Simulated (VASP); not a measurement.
# MgBrF in VASP: further runs, part 2 of 2

VASP 6.6.1.

### 5 Relaxation of cell and atoms, r2SCAN

This run uses another cell than the first one.

File POSCAR:

```
MgBrF
1.0
    3.5130062217      0.0000000000      0.0000000000
   -1.7565031108      3.0423526316      0.0000000000
    0.0000000000      0.0000000000     28.9875577360
Mg F Br
1 1 1
Direct
    0.0000000000      0.0000000000      0.3197496057
    0.3333333333      0.6666666667      0.3484434112
    0.6666666667      0.3333333333      0.2632410917
```

File INCAR.step1:

```
SYSTEM = MgBrF
  PREC = Accurate
  ENCUT = 770
  ISMEAR = -1
  SIGMA = 0.02
  LREAL = .False.
  LASPH = .True.
  NELM = 120
  LDIPOL = .True.
  IDIPOL = 3
  DIPOL = 0.5 0.5 0.310
  GGA = PE
  ALGO = Normal
  EDIFF = 1E-5
  LWAVE = .True.
  LCHARG = .False.
  GGA_COMPAT = .False.
  IBRION = 2
  ISIF = 3
  EDIFFG = -0.005
  NELMIN = 4
  NSW = 100
  NELMDL = -8
  LATTICE_CONSTRAINTS = .TRUE. .TRUE. .FALSE.
```

File INCAR.step2:

```
SYSTEM = MgBrF
  PREC = Accurate
  ENCUT = 770
  EDIFF = 1E-7
  ISMEAR = -1
  SIGMA = 0.02
  LREAL = .False.
  LASPH = .True.
  NELM = 120
  ALGO = Normal
  ISIF = 3
  LWAVE = .False.
  LCHARG = .False.
  LDIPOL = .True.
  IDIPOL = 3
  DIPOL = 0.5 0.5 0.310
  METAGGA = R2SCAN
  LMIXTAU = .True.
  IBRION = 2
  NSW = 80
  EDIFFG = -0.005
  ISTART = 1
  GGA_COMPAT = .False.
  NELMIN = 4
  LATTICE_CONSTRAINTS = .TRUE. .TRUE. .FALSE.
```

File KPOINTS:

```
Automatic mesh
0
Gamma
  12 12 1
  0 0 0
```

Potentials or basis: VASP PAW PBE potentials, release 64 (Mg, F, Br).

Started as:

```
$ cat potpaw_PBE.64/Mg/POTCAR potpaw_PBE.64/F/POTCAR potpaw_PBE.64/Br/POTCAR > POTCAR
$ cp INCAR.step1 INCAR
$ mpirun -np 1 vasp_std > vasp.out
$ cp INCAR.step2 INCAR
$ mpirun -np 1 vasp_std > vasp.out
```

OUTCAR:

```text
SYSTEM = MgBrF
   PREC = Accurate
   ENCUT = 770
   EDIFF = 1E-7
   ISMEAR = -1
   LREAL = .False.
   LASPH = .True.
   NELM = 120
   ISIF = 3
   METAGGA = R2SCAN
   IBRION = 2
   NSW = 80
   EDIFFG = -0.005
   ISTART = 1
   NELMIN = 4

 ion  position               nearest neighbor table
   1  0.000  0.000  0.320-   2 2.19   2 2.19   2 2.19   3 2.61   3 2.61   3 2.61
   2  0.333  0.667  0.348-   1 2.19   1 2.19   1 2.19
   3  0.667  0.333  0.263-   1 2.61   1 2.61   1 2.61

  LATTYP: Found a hexagonal cell.
 ALAT       =     3.5130062217
 C/A-ratio  =     8.2514962703

  Lattice vectors:

 A1 = (   3.5130062217,   0.0000000000,   0.0000000000)
 A2 = (  -1.7565031108,   3.0423526316,   0.0000000000)
 A3 = (   0.0000000000,   0.0000000000,  28.9875577360)

Analysis of symmetry for initial positions (statically):
=====================================================================
 Subroutine PRICEL returns:
 Original cell was already a primitive cell.

 Routine SETGRP: Setting up the symmetry group for a
 hexagonal supercell.

 Subroutine GETGRP returns: Found  6 space group operations
 (whereof  6 operations were pure point group operations)
 out of a pool of 24 trial point group operations.

The static configuration has the point symmetry C_3v.

[... 419 lines left out ...]

 Free energy of the ion-electron system (eV)
  ---------------------------------------------------
  ext. energy  EPLUGINS =         0.00000000
  ---------------------------------------------------
  free energy    TOTEN  =       -27.99278143 eV

  energy without entropy =      -27.99278143  energy(sigma->0) =      -27.99278143

 E-fermi :  -4.1938     XC(G=0):  -1.8572

 val. band max:       -4.6963652422   @ k =   0.0000   0.0000   0.0000
 cond. band min:      -1.2013226321   @ k =   0.0000   0.0000   0.0000
 fundamental gap:      3.4950426101
 Fermi energy:        -4.1938143128

 k-point     1 :       0.0000    0.0000    0.0000
  band No.  band energies     occupation
      1     -29.3641      2.00000
      2     -19.6160      2.00000
      3      -9.8893      2.00000
      4      -9.6835      2.00000
      5      -9.6835      2.00000
      6      -7.3810      2.00000
      7      -4.6964      2.00000
      8      -4.6964      2.00000
      9      -1.2013      0.00000
     10       0.6592      0.00000
     11       1.1279      0.00000
     12       1.8221      0.00000
[... 258 lines left out ...]
      1     -29.2629      2.00000
      2     -18.6385      2.00000
      3     -10.4511      2.00000
      4     -10.3839      2.00000
      5      -9.6371      2.00000
      6      -7.8357      2.00000
      7      -7.3223      2.00000
      8      -6.4530      2.00000
      9       2.6847      0.00000
     10       3.5807      0.00000
     11       3.8591      0.00000
     12       4.3386      0.00000

------------------------ aborting loop because EDIFF is reached ----------------------------------------

 vacuum level on the upper side and lower side of the slab       (xc-potential included)        -0.831         0.861

  FORCE on cell =-STRESS in cart. coord.  units (eV):
  Direction    XX          YY          ZZ          XY          YZ          ZX
  --------------------------------------------------------------------------------------
  -------------------------------------------------------------------------------------
  Total        0.0024919      0.0024919     -0.0351796      0.0000000      0.0000000      0.0000000
  in kB        0.0131782      0.0131782     -0.1860441      0.0000000      0.0000000      0.0000000
  external PRESSURE =      -0.0532293 kB  Pullay stress =       0.0000000 kB
[... 18 lines left out ...]
  FREE ENERGIE OF THE ION-ELECTRON SYSTEM (eV)
  ---------------------------------------------------
  free  energy   TOTEN  =       -27.9927814314 eV

  energy  without entropy=      -27.9927814314  energy(sigma->0) =      -27.99278143

 reached required accuracy - stopping structural energy minimisation

 vacuum level on the upper side and lower side of the slab         0.502         2.221
```

It took 48 min on 1 thread of Intel Xeon 6975P-C (Granite Rapids), shared host; peak memory 0.88 GiB.

What came out:

```yaml
Free_energy: -27.9928 eV
Relaxed_cell: a = 3.474 Å, b = 3.474 Å, c = 28.988 Å, α = 90.00°, β = 90.00°, γ = 120.00°
Space_group_after_relaxing_to_0.1_Å: P3m1 (No. 156)
Energy_gained_by_relaxing: 3.9 meV/atom
Ionic_steps: 8
Largest_force_after_relaxing: 0.003 eV/Å
Band_gap_on_the_k_mesh: 3.50 eV
```

Forces in eV/Å, atoms in the order of the input:
```
Mg   0.000  0.000 -0.002
F    0.000  0.000 -0.001
Br   0.000  0.000  0.003
```

The path:
| step | energy change (eV) | largest force (eV/Å) | pressure (GPa) | volume (Å³) |
| --- | --- | --- | --- | --- |
| 1 | 0.0000 | 0.2523 | -0.35 | 309.81 |
| 2 | -0.0113 | 0.0599 | -0.02 | 302.61 |
| 3 | -0.0113 | 0.0572 | -0.01 | 302.45 |
| 4 | -0.0115 | 0.0250 | -0.01 | 302.53 |
| 5 | -0.0115 | 0.0234 | -0.01 | 302.58 |
| 6 | -0.0115 | 0.0227 | -0.01 | 302.57 |
| 7 | -0.0116 | 0.0126 | -0.01 | 302.78 |
| 8 | -0.0116 | 0.0033 | -0.01 | 302.96 |

Final structure:
```yaml
crystal:
  lattice:
    - [3.47393, 0.00000, 0.00000]
    - [-1.73697, 3.00852, 0.00000]
    - [0.00000, 0.00000, 28.98756]
  atoms:
    - { symbol: Mg, position: [0.00000, 0.00000, 0.31969] }
    - { symbol: F, position: [0.33333, 0.66667, 0.34794] }
    - { symbol: Br, position: [0.66667, 0.33333, 0.26380] }
```

Levels at points of the mesh, in eV from the valence-band top:
```
           k point  band 6  band 7  band 8  band 9  band 10  band 11
(0.00, 0.00, 0.00)   -2.68    0.00    0.00    3.50     5.36     5.82
(0.50, 0.00, 0.00)   -3.62   -1.87   -0.94    6.36     7.48     7.79
```

Caveat: the relaxation moved the vacuum too, so the length across it says nothing of the material; the PAW data sets were made with another functional, which shifts forces and pressure a little.

### 6 The runs side by side

```tsv
level	potentials or basis	cell	cutoff (eV)	gap on the mesh (eV)	relaxed volume (Å³/atom)
PBE	VASP PAW PBE potentials, release 64 (Mg, F, Br)	relaxed from a = 3.192, b = 3.192, c = 18.000 Å, angles 90.0, 90.0, 120.0°, 3 atoms, atomic positions A	700	2.88	63.84
PBEsol	VASP PAW PBE potentials, release 64 (Mg, F, Br)	relaxed from a = 3.513, b = 3.513, c = 28.988 Å, angles 90.0, 90.0, 120.0°, 3 atoms, atomic positions B	700	2.78	100.04
LDA	VASP PAW LDA potentials, release 64 (Mg, F, Br)	relaxed from a = 3.513, b = 3.513, c = 28.988 Å, angles 90.0, 90.0, 120.0°, 3 atoms, atomic positions B	700	2.45	96.73
r2SCAN	VASP PAW PBE potentials, release 64 (Mg, F, Br)	relaxed from a = 3.513, b = 3.513, c = 28.988 Å, angles 90.0, 90.0, 120.0°, 3 atoms, atomic positions B	770	3.50	100.99
```

Alike in all rows: task relaxation of cell and atoms; no spin polarisation; k mesh 12 × 12 × 1; smearing fermi-dirac 0.02 eV.

Caveats: the relaxation moved the vacuum too, so the length across it says nothing of the material; the PAW data sets were made with another functional, which shifts forces and pressure a little (at least some runs); the volume moved by over 15 % at a fixed basis, so the end points are rough (at least some runs).

Absolute energies hang on the potentials; compare differences alone.
